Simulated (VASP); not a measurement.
# Nd2AlSe3 (P6/mmm) in VASP: single point with PBE

Aim: the single point of Nd2AlSe3 with PBE.

Program: VASP 6.6.1. These are calculated values, not measurements. Logs are shortened: lines on timing, memory, paths and dates and some standing lists are left out, and cuts for length are marked.

## Step 1: The cell of the first run

The structure is hexagonal, space group P6/mmm (No. 191). The conventional cell has a = 6.688 Å, b = 6.688 Å, c = 3.925 Å, α = 90.00°, β = 90.00°, γ = 120.00°. Within 3.6 Å of Nd (site symmetry -6m2) lie 6 Se at 2.75 Å. Al (site symmetry 6/mmm) has 6 Nd at 3.86 Å and 12 Se at 3.88 Å and 2 Al at 3.93 Å within 5.1 Å. Se (site symmetry mmm) has 4 Nd at 2.75 Å and 4 Se at 3.34 Å within 3.6 Å.

## Step 2: Single point, PBE

Input file INCAR:

```
SYSTEM = Nd2AlSe3
  ALGO = Normal
  EDIFF = 1E-6
  ENCUT = 520
  GGA = PE
  ISIF = 2
  ISMEAR = 0
  LASPH = .TRUE.
  LCHARG = .FALSE.
  LREAL = .FALSE.
  LWAVE = .FALSE.
  NBANDS = 34
  NELM = 80
  PREC = Accurate
  SIGMA = 0.1
```

Input file KPOINTS:

```
k-points
0
G
  3 3 4
  0 0 0
```

Input file POSCAR:

```
Nd2AlSe3
1.0
    6.6878850500      0.0000000000      0.0000000000
   -3.3439425300      5.7918783500      0.0000000000
    0.0000000000      0.0000000000      3.9252398400
Nd Al Se
2 1 3
Direct
    0.6666666700      0.3333333300      0.5000000000
    0.3333333300      0.6666666700      0.5000000000
    0.0000000000      0.0000000000      0.5000000000
    0.0000000000      0.5000000000      0.0000000000
    0.5000000000      0.5000000000      0.0000000000
    0.5000000000      0.0000000000      0.0000000000
```

Potentials or basis: VASP PAW PBE potentials, release 64 (Nd, Al, Se).

Started as:

```
$ cat potpaw_PBE.64/Nd/POTCAR potpaw_PBE.64/Al/POTCAR potpaw_PBE.64/Se/POTCAR > POTCAR
$ mpirun -np 1 vasp_std > vasp.out
```

OUTCAR:

```text
SYSTEM = Nd2AlSe3
   EDIFF = 1E-6
   ENCUT = 520
   GGA = PE
   ISIF = 2
   ISMEAR = 0
   LASPH = .TRUE.
   LREAL = .FALSE.
   NELM = 80
   PREC = Accurate

 ion  position               nearest neighbor table
   1  0.667  0.333  0.500-   4 2.75   4 2.75   6 2.75   6 2.75   5 2.75   5 2.75
   2  0.333  0.667  0.500-   4 2.75   4 2.75   6 2.75   6 2.75   5 2.75   5 2.75
   3  0.000  0.000  0.500-
   4  0.000  0.500  0.000-   1 2.75   2 2.75   1 2.75   2 2.75
   5  0.500  0.500  0.000-   1 2.75   2 2.75   1 2.75   2 2.75
   6  0.500  0.000  0.000-   1 2.75   2 2.75   1 2.75   2 2.75

  LATTYP: Found a hexagonal cell.
 ALAT       =     6.6878850500
 C/A-ratio  =     0.5869179585

  Lattice vectors:

 A1 = (   6.6878850500,   0.0000000000,   0.0000000000)
 A2 = (  -3.3439425300,   5.7918783500,   0.0000000000)
 A3 = (   0.0000000000,   0.0000000000,   3.9252398400)

Analysis of symmetry for initial positions (statically):
=====================================================================
 Subroutine PRICEL returns:
 Original cell was already a primitive cell.

 Routine SETGRP: Setting up the symmetry group for a
 hexagonal supercell.

 Subroutine GETGRP returns: Found 24 space group operations
 (whereof 24 operations were pure point group operations)
 out of a pool of 24 trial point group operations.

The static configuration has the point symmetry D_6h.

Analysis of symmetry for dynamics (positions and initial velocities):
=====================================================================
 Subroutine PRICEL returns:
 Original cell was already a primitive cell.

 Routine SETGRP: Setting up the symmetry group for a
 hexagonal supercell.

 Subroutine GETGRP returns: Found 24 space group operations
 (whereof 24 operations were pure point group operations)
 out of a pool of 24 trial point group operations.

The dynamic configuration has the point symmetry D_6h.

 Subroutine INISYM returns: Found 24 space group operations
 (whereof 24 operations are pure point group operations),
 and found     1 'primitive' translations

----------------------------------------------------------------------------------------

                                     Primitive cell

  volume of cell :     152.0458

  direct lattice vectors                    reciprocal lattice vectors
     6.687885050  0.000000000  0.000000000     0.149524101  0.086327780  0.000000000
    -3.343942530  5.791878350  0.000000000     0.000000000  0.172655560  0.000000000
     0.000000000  0.000000000  3.925239840     0.000000000  0.000000000  0.254761503

  length of vectors
     6.687885050  6.687885052  3.925239840     0.172655560  0.172655560  0.254761503

  position of ions in fractional coordinates (direct lattice)
     0.666666670  0.333333330  0.500000000
     0.333333330  0.666666670  0.500000000
     0.000000000  0.000000000  0.500000000
     1.000000000  0.500000000  0.000000000
     0.500000000  0.500000000  0.000000000
     0.500000000  0.000000000  0.000000000

  ion indices of the primitive-cell ions
   primitive index   ion index
                 1           1
                 2           2
                 3           3
                 4           4
                 5           5
                 6           6

----------------------------------------------------------------------------------------

 KPOINTS: k-points

Automatic generation of k-mesh.
 Grid dimensions read from file:
 generate k-points for:    3    3    4

 Generating k-lattice:

  Cartesian coordinates                     Fractional coordinates (reciprocal lattice)
     0.049841367  0.028775927  0.000000000     0.333333333  0.000000000  0.000000000
     0.000000000  0.057551853  0.000000000     0.000000000  0.333333333  0.000000000
     0.000000000  0.000000000  0.063690376     0.000000000  0.000000000  0.250000000

  Length of vectors
     0.057551853  0.057551853  0.063690376

  Shift w.r.t. Gamma in fractional coordinates (k-lattice)
     0.000000000  0.000000000  0.000000000

 Subroutine IBZKPT returns following result:
 ===========================================

 Found      9 irreducible k-points:

 Following reciprocal coordinates:
            Coordinates               Weight
  0.000000  0.000000  0.000000      1.000000
  0.333333 -0.000000  0.000000      6.000000
  0.333333  0.333333  0.000000      2.000000
  0.000000  0.000000  0.250000      2.000000
  0.333333 -0.000000  0.250000     12.000000
  0.333333  0.333333  0.250000      4.000000
  0.000000  0.000000  0.500000      1.000000
  0.333333 -0.000000  0.500000      6.000000
  0.333333  0.333333  0.500000      2.000000
   k-points           NKPTS =      9   k-points in BZ     NKDIM =      9   number of bands    NBANDS=     34
   number of dos      NEDOS =    301   number of ions     NIONS =      6
   total plane-waves  NPLWV =  75000
   dimension x,y,z NGX =    50 NGY =   50 NGZ =   30
   dimension x,y,z NGXF=   100 NGYF=  100 NGZF=   60
   ions per type =               2   1   3
   NGX,Y,Z   is equivalent  to a cutoff of  12.43, 12.43, 12.71 a.u.
   NGXF,Y,Z  is equivalent  to a cutoff of  24.86, 24.86, 25.41 a.u.
 SYSTEM =  Nd2AlSe3
   PREC   = accura    normal or accurate (medium, high low for compatibility)
   ISTART =      0    job   : 0-new  1-cont  2-samecut
   ICHARG =      2    charge: 1-file 2-atom 10-const
   ISPIN  =      1    spin polarized calculation?
   LNONCOLLINEAR =      F non collinear calculations
   LSORBIT =      F    spin-orbit coupling
   LASPH  =      T    aspherical Exc in radial PAW
   ENCUT  =  520.0 eV  38.22 Ry    6.18 a.u.  12.44 12.44  7.30*2*pi/ulx,y,z
   NELM   =     80;   NELMIN=  2; NELMDL= -5     # of ELM steps
   EDIFF  = 0.1E-05   stopping-criterion for ELM
   LREAL  =      F    real-space projection
   EDIFFG = 0.1E-04   stopping-criterion for IOM
   NSW    =      0    number of steps for IOM
   IBRION =     -1    ionic relax: 0-MD 1-quasi-New 2-CG
   NFREE  =      0    steps in history (QN), initial steepest desc. (CG)
   ISIF   =      2    stress and relaxation
   ISYM   =      2    0-nonsym 1-usesym 2-fastsym
   POTIM  = 0.5000    time-step for ionic-motion
   TEBEG  =    0.0;   TEEND  =   0.0 temperature during run
   PSTRESS=    0.0 pullay stress
   NELECT =      49.0000    total number of electrons
   NUPDOWN=      -1.0000    fix difference up-down
   EMIN   =  10.00;   EMAX   =-10.00  energy-range for DOS
   EFERMI =   0.00;   METHOD = LEGACY
   ISMEAR =     0;   SIGMA  =   0.10  broadening in eV -4-tet -1-fermi 0-gaus
   EFERMI_NEDOS =   21; number of points for ismear=-14 and -15
   IALGO  =     38    algorithm
   IMIX   =      4    mixing-type and parameters
     AMIX     =   0.40;   BMIX     =  1.00
     AMIX_MAG =   1.60;   BMIX_MAG =  1.00
  volume/ion in A,a.u.               =      25.34       171.01
  Fermi-wavevector in a.u.,A,eV,Ry     =   1.122403  2.121034 17.140455  1.259788
  Thomas-Fermi vector in A             =   2.259063
   LORBIT       =      0    0 simple, 1 ext, 2 COOP (PROOUT), +10 PAW based schemes
   GGA     = PE    functional components
   LHFCALC =     F    Hartree Fock is set to
   AEXX    =    0.0000 exact exchange contribution
   IVDW    =     0    specifies the selected vdW correction
   LEPSILON=     F    determine dielectric tensor
   LRPA    =     F    only Hartree local field effects (RPA)
 non-spin polarized calculation
 Gauss-broadening in eV      SIGMA  =   0.10
  energy-cutoff  :      520.00
  volume of cell :      152.05
 maximum number of plane-waves:      4119
 NGX is ok and might be reduce to    50
   NGX = 25   NGY = 25   NGZ = 15

 number of electron      49.0000011 magnetization

 Free energy of the ion-electron system (eV)
  ---------------------------------------------------
  ext. energy  EPLUGINS =         0.00000000
  ---------------------------------------------------
  free energy    TOTEN  =       -29.93366436 eV

  energy without entropy =      -29.71500481  energy(sigma->0) =      -29.82433458

 E-fermi :   4.8861     XC(G=0):  -9.8017

 val. band max:        4.8831183848   @ k =   0.3333  -0.0000   0.2500
 cond. band min:       4.8873860463   @ k =   0.3333   0.3333   0.2500
 fundamental gap:      0.0042676614
 Fermi energy:         4.8860972122

 k-point     1 :       0.0000    0.0000    0.0000
  band No.  band energies     occupation
      1     -31.9762      2.00000
      2     -31.9281      2.00000
      3     -13.8612      2.00000
      4     -13.8612      2.00000
      5     -13.3643      2.00000
      6     -13.2542      2.00000
[... 26 lines left out ...]
     33       5.5031      0.00000
     34       5.5314      0.00000

 k-point     2 :       0.3333   -0.0000    0.0000
  band No.  band energies     occupation
      1     -31.9661      2.00000
      2     -31.9383      2.00000
      3     -13.8807      2.00000
      4     -13.7622      2.00000
      5     -13.3893      2.00000
      6     -13.3285      2.00000
[... 26 lines left out ...]
     33       5.2593      0.00000
     34       5.3812      0.00000

 k-point     3 :       0.3333    0.3333    0.0000
  band No.  band energies     occupation
      1     -31.9522      2.00000
      2     -31.9522      2.00000
      3     -13.9009      2.00000
      4     -13.5844      2.00000
      5     -13.5844      2.00000
      6     -13.2789      2.00000
[... 26 lines left out ...]
     33       5.2822      0.00000
     34       5.2822      0.00000
[... 149 lines left out ...]
 k-point     8 :       0.3333   -0.0000    0.5000
  band No.  band energies     occupation
      1     -31.9348      2.00000
      2     -31.9086      2.00000
      3     -14.2664      2.00000
      4     -13.9235      2.00000
      5     -13.5580      2.00000
      6     -13.4740      2.00000
[... 26 lines left out ...]
     33       5.0973      0.00282
     34       5.1998      0.00001

 k-point     9 :       0.3333    0.3333    0.5000
  band No.  band energies     occupation
      1     -31.9217      2.00000
      2     -31.9217      2.00000
      3     -14.1016      2.00000
      4     -14.1016      2.00000
      5     -13.5744      2.00000
      6     -13.3532      2.00000
[... 26 lines left out ...]
     33       5.1258      0.00070
     34       5.3445      0.00000

------------------------ aborting loop because EDIFF is reached ----------------------------------------

  FORCE on cell =-STRESS in cart. coord.  units (eV):
  Direction    XX          YY          ZZ          XY          YZ          ZX
  --------------------------------------------------------------------------------------
  -------------------------------------------------------------------------------------
  Total        6.9522933      6.9522933      7.2038923     -0.0000000     -0.0000000      0.0000000
  in kB       73.2595491     73.2595491     75.9107646     -0.0000001     -0.0000000      0.0000000
  external PRESSURE =      74.1432876 kB  Pullay stress =       0.0000000 kB

 VOLUME and BASIS-vectors are now :
 -----------------------------------------------------------------------------
  energy-cutoff  :      520.00
  volume of cell :      152.05
      direct lattice vectors                 reciprocal lattice vectors
     6.687885050  0.000000000  0.000000000     0.149524101  0.086327780  0.000000000
    -3.343942530  5.791878350  0.000000000     0.000000000  0.172655560  0.000000000
     0.000000000  0.000000000  3.925239840     0.000000000  0.000000000  0.254761503

 POSITION                                       TOTAL-FORCE (eV/Angst)
 -----------------------------------------------------------------------------------
      3.34394      1.93063      1.96262        -0.000000      0.000000      0.000000
     -0.00000      3.86125      1.96262         0.000000      0.000000      0.000000
      0.00000      0.00000      1.96262        -0.000000      0.000000      0.000000
     -1.67197      2.89594      0.00000        -0.000000      0.000000      0.000000
      1.67197      2.89594      0.00000        -0.000000      0.000000      0.000000
      3.34394      0.00000      0.00000        -0.000000      0.000000      0.000000
 -----------------------------------------------------------------------------------
    total drift:                               -0.000000      0.000000      0.000000

  FREE ENERGIE OF THE ION-ELECTRON SYSTEM (eV)
  ---------------------------------------------------
  free  energy   TOTEN  =       -29.9336643612 eV

  energy  without entropy=      -29.7150048074  energy(sigma->0) =      -29.82433458
```

It took 3.1 min on 1 thread of Intel Xeon 6975P-C (Granite Rapids), shared host; peak memory 0.29 GiB.

Results:

```
Free energy : -29.9337 eV
Pressure    : 7.4 GPa
```

Caveat: the k points lie up to 0.40 Å⁻¹ apart; spin-orbit coupling is left out, which moves the levels of the heavy elements; the run has no spin polarisation; without U or exact exchange the f levels are misplaced, which can close gaps and shift moments and volumes.
